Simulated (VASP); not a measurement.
# HfOs (Pm-3m) in VASP: single point with LDA

Aim: the single point of HfOs with LDA.

All numbers are computed with VASP 6.6.1; they aren't measurements. Logs are shortened: lines on timing, memory, paths and dates and some standing lists are left out, and cuts for length are marked.

### Step 1. The cell of the first run

The structure is cubic, space group Pm-3m (No. 221). The conventional cell has a = 3.202 Å, b = 3.202 Å, c = 3.202 Å, α = 90.00°, β = 90.00°, γ = 90.00°. Hf (site symmetry m-3m) has 8 Os at 2.77 Å and 6 Hf at 3.20 Å within 3.7 Å. Os (site symmetry m-3m) has 8 Hf at 2.77 Å and 6 Os at 3.20 Å within 3.7 Å.

### Step 2. Single point, LDA

The input, INCAR:

```
PREC = Accurate ; ENCUT = 600
EDIFF = 1E-6 ; ISMEAR = -1
SIGMA = 0.1 ; LREAL = F
LASPH = T ; NELM = 120
ALGO = Normal ; ISIF = 2
LWAVE = F ; LCHARG = F
NBANDS = 16 ; GGA_COMPAT = F
```

The input, KPOINTS:

```
regular mesh
0
Gamma
  7 7 7
```

The input, POSCAR:

```
HfOs
1.0
    3.2022513673      0.0000000000      0.0000000000
    0.0000000000      3.2022513673      0.0000000000
    0.0000000000      0.0000000000      3.2022513673
Hf Os
1 1
Direct
    0.0000000000      0.0000000000      0.0000000000
    0.5000000000      0.5000000000      0.5000000000
```

Potentials or basis: VASP PAW LDA potentials, release 64 (Hf_pv, Os).

Run with:

```sh
cat potpaw_LDA.64/Hf_pv/POTCAR potpaw_LDA.64/Os/POTCAR > POTCAR
mpirun -np 1 vasp_std > vasp.out
```

OUTCAR:

```text
PREC = Accurate
   ENCUT = 600
   EDIFF = 1E-6
   ISMEAR = -1
   LREAL = F
   LASPH = T
   NELM = 120
   ISIF = 2

 ion  position               nearest neighbor table
   1  0.000  0.000  0.000-   2 2.77   2 2.77   2 2.77   2 2.77   2 2.77   2 2.77   2 2.77   2 2.77

   2  0.500  0.500  0.500-   1 2.77   1 2.77   1 2.77   1 2.77   1 2.77   1 2.77   1 2.77   1 2.77

  LATTYP: Found a simple cubic cell.
 ALAT       =     3.2022513673

  Lattice vectors:

 A1 = (   3.2022513673,   0.0000000000,   0.0000000000)
 A2 = (   0.0000000000,   3.2022513673,   0.0000000000)
 A3 = (   0.0000000000,   0.0000000000,   3.2022513673)

Analysis of symmetry for initial positions (statically):
=====================================================================
 Subroutine PRICEL returns:
 Original cell was already a primitive cell.

 Routine SETGRP: Setting up the symmetry group for a
 simple cubic supercell.

 Subroutine GETGRP returns: Found 48 space group operations
 (whereof 48 operations were pure point group operations)
 out of a pool of 48 trial point group operations.

The static configuration has the point symmetry O_h .

Analysis of symmetry for dynamics (positions and initial velocities):
=====================================================================
 Subroutine PRICEL returns:
 Original cell was already a primitive cell.

 Routine SETGRP: Setting up the symmetry group for a
 simple cubic supercell.

 Subroutine GETGRP returns: Found 48 space group operations
 (whereof 48 operations were pure point group operations)
 out of a pool of 48 trial point group operations.

The dynamic configuration has the point symmetry O_h .

 Subroutine INISYM returns: Found 48 space group operations
 (whereof 48 operations are pure point group operations),
 and found     1 'primitive' translations

----------------------------------------------------------------------------------------

                                     Primitive cell

  volume of cell :      32.8372

  direct lattice vectors                    reciprocal lattice vectors
     3.202251367  0.000000000  0.000000000     0.312280294  0.000000000  0.000000000
     0.000000000  3.202251367  0.000000000     0.000000000  0.312280294  0.000000000
[... 74 lines left out ...]
   ISPIN  =      1    spin polarized calculation?
   LNONCOLLINEAR =      F non collinear calculations
   LSORBIT =      F    spin-orbit coupling
   LASPH  =      T    aspherical Exc in radial PAW
   ENCUT  =  600.0 eV  44.10 Ry    6.64 a.u.   6.40  6.40  6.40*2*pi/ulx,y,z
   NELM   =    120;   NELMIN=  2; NELMDL= -5     # of ELM steps
   EDIFF  = 0.1E-05   stopping-criterion for ELM
   LREAL  =      F    real-space projection
   EDIFFG = 0.1E-04   stopping-criterion for IOM
   NSW    =      0    number of steps for IOM
   IBRION =     -1    ionic relax: 0-MD 1-quasi-New 2-CG
   NFREE  =      0    steps in history (QN), initial steepest desc. (CG)
   ISIF   =      2    stress and relaxation
   ISYM   =      2    0-nonsym 1-usesym 2-fastsym
   POTIM  = 0.5000    time-step for ionic-motion
   TEBEG  =    0.0;   TEEND  =   0.0 temperature during run
   PSTRESS=    0.0 pullay stress
   NELECT =      18.0000    total number of electrons
   NUPDOWN=      -1.0000    fix difference up-down
   EMIN   =  10.00;   EMAX   =-10.00  energy-range for DOS
   EFERMI =   0.00;   METHOD = LEGACY
   ISMEAR =    -1;   SIGMA  =   0.10  broadening in eV -4-tet -1-fermi 0-gaus
   EFERMI_NEDOS =   21; number of points for ismear=-14 and -15
   IALGO  =     38    algorithm
   IMIX   =      4    mixing-type and parameters
     AMIX     =   0.40;   BMIX     =  1.00
     AMIX_MAG =   1.60;   BMIX_MAG =  1.00
  volume/ion in A,a.u.               =      16.42       110.80
  Fermi-wavevector in a.u.,A,eV,Ry     =   1.339811  2.531876 24.423735  1.795094
  Thomas-Fermi vector in A             =   2.468173
   LORBIT       =      0    0 simple, 1 ext, 2 COOP (PROOUT), +10 PAW based schemes
   GGA     = CA    functional components
   LHFCALC =     F    Hartree Fock is set to
   AEXX    =    0.0000 exact exchange contribution
   IVDW    =     0    specifies the selected vdW correction
   LEPSILON=     F    determine dielectric tensor
   LRPA    =     F    only Hartree local field effects (RPA)
 non-spin polarized calculation
  energy-cutoff  :      600.00
  volume of cell :       32.84
 maximum number of plane-waves:      1108
 NGX is ok and might be reduce to    28

 number of electron      18.0000000 magnetization

 Free energy of the ion-electron system (eV)
  ---------------------------------------------------
  ext. energy  EPLUGINS =         0.00000000
  ---------------------------------------------------
  free energy    TOTEN  =       -24.79305944 eV

  energy without entropy =      -24.78284327  energy(sigma->0) =      -24.78795136

 E-fermi :   7.1914     XC(G=0): -13.1089

 val. band max:        7.1831025416   @ k =   0.4286   0.4286   0.0000
 cond. band min:       7.5205566518   @ k =   0.4286   0.1429   0.0000
 fundamental gap:      0.3374541103
 Fermi energy:         7.1913904468

 k-point     1 :       0.0000    0.0000    0.0000
  band No.  band energies     occupation
      1     -22.7775      2.00000
      2     -22.7775      2.00000
      3     -22.7775      2.00000
      4      -1.7497      2.00000
      5       1.8046      2.00000
      6       1.8046      2.00000
[... 357 lines left out ...]
      3     -23.1165      2.00000
      4       3.6552      2.00000
      5       4.0983      2.00000
      6       4.0983      2.00000
[... 8 lines left out ...]
     15      16.2930      0.00000
     16      18.3194      0.00000

------------------------ aborting loop because EDIFF is reached ----------------------------------------

  FORCE on cell =-STRESS in cart. coord.  units (eV):
  Direction    XX          YY          ZZ          XY          YZ          ZX
  --------------------------------------------------------------------------------------
  -------------------------------------------------------------------------------------
  Total       -0.0310088     -0.0310088     -0.0310088      0.0000000     -0.0000000      0.0000000
  in kB       -1.5129674     -1.5129674     -1.5129674      0.0000000     -0.0000000      0.0000000
  external PRESSURE =      -1.5129674 kB  Pullay stress =       0.0000000 kB

 VOLUME and BASIS-vectors are now :
 -----------------------------------------------------------------------------
  energy-cutoff  :      600.00
  volume of cell :       32.84
      direct lattice vectors                 reciprocal lattice vectors
     3.202251367  0.000000000  0.000000000     0.312280294  0.000000000  0.000000000
     0.000000000  3.202251367  0.000000000     0.000000000  0.312280294  0.000000000
     0.000000000  0.000000000  3.202251367     0.000000000  0.000000000  0.312280294

 POSITION                                       TOTAL-FORCE (eV/Angst)
 -----------------------------------------------------------------------------------
      0.00000      0.00000      0.00000         0.000000      0.000000      0.000000
      1.60113      1.60113      1.60113         0.000000      0.000000      0.000000
 -----------------------------------------------------------------------------------
    total drift:                               -0.000000      0.000000      0.000000

  FREE ENERGIE OF THE ION-ELECTRON SYSTEM (eV)
  ---------------------------------------------------
  free  energy   TOTEN  =       -24.7930594369 eV

  energy  without entropy=      -24.7828432741  energy(sigma->0) =      -24.78795136
```

OSZICAR:

```text
N       E                     dE             d eps       ncg     rms          rms(c)
DAV:   1     0.765775904980E+02    0.76578E+02   -0.99490E+03   640   0.121E+03
DAV:   2    -0.216474301307E+02   -0.98225E+02   -0.88350E+02   720   0.301E+02
DAV:   3    -0.257625990731E+02   -0.41152E+01   -0.40400E+01   840   0.449E+01
DAV:   4    -0.257980574088E+02   -0.35458E-01   -0.35450E-01   744   0.508E+00
DAV:   5    -0.257984685586E+02   -0.41115E-03   -0.41113E-03   840   0.460E-01    0.739E+01
DAV:   6    -0.250675297953E+02    0.73094E+00   -0.10083E+00   808   0.701E+00    0.393E+01
DAV:   7    -0.249103975691E+02    0.15713E+00   -0.94262E-01   792   0.658E+00    0.140E+01
DAV:   8    -0.247977176024E+02    0.11268E+00   -0.38063E-01   840   0.469E+00    0.214E+00
DAV:   9    -0.247931634337E+02    0.45542E-02   -0.31171E-02   752   0.139E+00    0.118E+00
DAV:  10    -0.247930619694E+02    0.10146E-03   -0.52187E-04   856   0.174E-01    0.108E-01
DAV:  11    -0.247930612362E+02    0.73324E-06   -0.18197E-05   728   0.388E-02    0.126E-01
DAV:  12    -0.247930594722E+02    0.17640E-05   -0.37849E-06   888   0.143E-02    0.700E-03
DAV:  13    -0.247930594369E+02    0.35330E-07   -0.58619E-07   400   0.602E-03
   1 F= -.24793059E+02 E0= -.24787951E+02  d E =-.102162E-01
```

Wall time 20 s (1 thread of Intel Xeon 8481C, shared host); peak memory 0.15 GiB.

Results:

```
Free energy            : -24.7931 eV
Pressure               : -0.2 GPa
Band gap on the k mesh : zero (bands 9 and 10 overlap by 0.54 eV)
```

Levels at points of the mesh, in eV from the Fermi level:
| k point | band 5 | band 6 | band 7 | band 8 | band 9 | band 10 | band 11 | band 12 | band 13 | band 14 |
| --- | --- | --- | --- | --- | --- | --- | --- | --- | --- | --- |
| (0.00, 0.00, 0.00) | -5.39 | -5.39 | -1.46 | -1.46 | -1.46 | 2.70 | 2.70 | 6.41 | 6.41 | 6.41 |

Caveat: spin-orbit coupling is left out, which moves the levels of the heavy elements.

The gap in the log of VASP goes by the Fermi energy; the results here count the filled bands.